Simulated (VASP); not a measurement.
A run of VASP 6.6.1 is set up as follows.

File INCAR:

```
PREC = Accurate
ENCUT = 500
EDIFF = 1E-7
ISMEAR = -1
SIGMA = 0.08
LREAL = F
LASPH = T
NELM = 120
ALGO = Normal
ISIF = 3
LWAVE = F
LCHARG = F
GGA = PS
IBRION = 2
NSW = 100
EDIFFG = -0.002
GGA_COMPAT = F
NELMIN = 4
```

File KPOINTS:

```
regular mesh
0
Gamma
  10 10 6
```

Contents of POSCAR:

```
Na
1.0
    3.7670000000      0.0000000000      0.0000000000
   -1.8835000000      3.2623176961      0.0000000000
    0.0000000000      0.0000000000      6.1540000000
Na
2
Direct
    0.3333333333      0.6666666667      0.2500000000
    0.6666666667      0.3333333333      0.7500000000
```

Potentials or basis: VASP PAW PBE potentials, release 64 (Na_pv).

Command:

```console
$ cat potpaw_PBE.64/Na_pv/POTCAR > POTCAR
$ mpirun -np 1 vasp_std > vasp.out
```

Task: What does it give for the relaxed cell?

Result: a = 3.731 Å, b = 3.731 Å, c = 6.039 Å, α = 90.00°, β = 90.00°, γ = 120.00°.

Task: What does it give for the relaxed volume?

Result: 36.41 Å³/atom.

Final structure:
```xyz
2
Lattice="3.7315 0.0000 0.0000 -1.8657 3.2316 0.0000 0.0000 0.0000 6.0394" Properties=species:S:1:pos:R:3 pbc="T T T"
Na    0.0000    2.1544    1.5099
Na    1.8657    1.0772    4.5296
```

Caveat: the PAW data sets were made with another functional, which shifts forces and pressure a little.

The PBEsol cell relaxation behind this (2 atoms in its input) took 1.9 min on one MPI rank of Intel Xeon 8481C. The host was shared with other jobs.
